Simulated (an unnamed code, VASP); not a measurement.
**Ga2Sb2CO in VASP and in the unnamed code**

File INCAR:

```
  PREC = Accurate
  ENCUT = 520
  EDIFF = 1E-6
  ISMEAR = 0
  SIGMA = 0.1
  LREAL = F
  LASPH = T
  NELM = 80
  ALGO = Normal
  ISIF = 2
  LWAVE = F
  LCHARG = F
  LDIPOL = T
  IDIPOL = 3
  DIPOL = 0.5 0.5 0.348
  GGA = PE
  IVDW = 12
  NBANDS = 32
```

KPOINTS

```
regular mesh
0
Gamma
  6 6 1
```

POSCAR

```
Ga2Sb2CO
1.0
    4.3343814647      0.0000000000      0.0000000000
   -2.1671907324      3.7536844581      0.0000000000
    0.0000000000      0.0000000000     23.6197422994
Sb Ga O C
2 2 1 1
Direct
    0.0000000000      0.0000000000      0.1693498578
    0.3333333333      0.6666666667      0.3259656336
    0.3333333333      0.6666666667      0.2068080104
    0.6666666667      0.3333333333      0.3585874135
    0.8888888889      1.2222222222      0.4898335533
    0.8888888889      1.2222222222      0.5385216375
```

Input for the unnamed code:

```yaml
crystal:
  lattice:
    - [4.3343814647, 0.0, 0.0]
    - [-2.1671907324, 3.7536844581, 0.0]
    - [0.0, 0.0, 23.6197422994]
  atoms:
    - { symbol: Sb, position: [0.0, 0.0, 0.1693498578] }
    - { symbol: Ga, position: [0.3333333333, 0.6666666667, 0.2068080104] }
    - { symbol: Sb, position: [0.3333333333, 0.6666666667, 0.3259656336] }
    - { symbol: Ga, position: [0.6666666667, 0.3333333333, 0.3585874135] }
    - { symbol: O, position: [0.8888888889, 1.2222222222, 0.4898335533] }
    - { symbol: C, position: [0.8888888889, 1.2222222222, 0.5385216375] }
basis:
  ecutwfc: 420
kpoints:
  mp_grid: { grid: [6, 6, 1] }
hamiltonian:
  xc: pbe
  pseudopotentials: { kind: paw, paw: { folder: soft_1 } }
  dispersion: d3bj
scf:
  occupations: { method: gaussian, width: 0.1 }
output:
  forces: true
  eigenvalues: true
  write_density: true
  write_potential: true
  elf: true
  volumetric_format: npy
efield:
  axis: 3
  dipole_correction: true
  ramp_width: 0.04
```

Alike in both runs: task single point; functional PBE; dispersion D3(BJ); k mesh 6 × 6 × 1; occupations gaussian, width 0.1 eV; no spin polarisation.

|  | VASP | unnamed code |
| --- | --- | --- |
| version | VASP 6.6.1 | unnamed code |
| potentials or method | VASP PAW PBE potentials, release 64 (Sb, Ga_d, O, C) | scalar-relativistic, plane waves, PAW |
| plane-wave cutoff (eV) | 520 | 420 |
| valence electrons in the cell | 46 | 66 |

```csv
,VASP,unnamed code,unnamed code less VASP
gap on the k mesh at the Fermi level (eV),0.04,0.04,-0.004
least direct gap on the mesh (eV),0.12,0.13,+0.004
rms of the force components (eV/Å),0.226,0.495,+0.2689
```

One of these differences is far larger than is usual between the two programs; its cause wasn't traced. VASP's potentials hold 46 valence electrons a cell and the unnamed code's 66, so a difference there can come from the potentials and not from the codes. The unnamed code's warnings: xc potential rough in thin density.

Neither program's run includes spin-orbit coupling. Noted on VASP's run: the standard files for N, O and F lose accuracy on very short bonds.

Time and hardware:

- unnamed code: 48 s of wall time on 1 thread of an Arm Neoverse V1, started by `dft run input.yaml --threads 1 --pin off --max-ram 3072MiB --backend cpu --events-out ev --progress --plain --runs-dir out`.

Each time is that of a single run on a shared host, so it is rough. A run may also have computed things that aren't shown. The unnamed code was a development build.
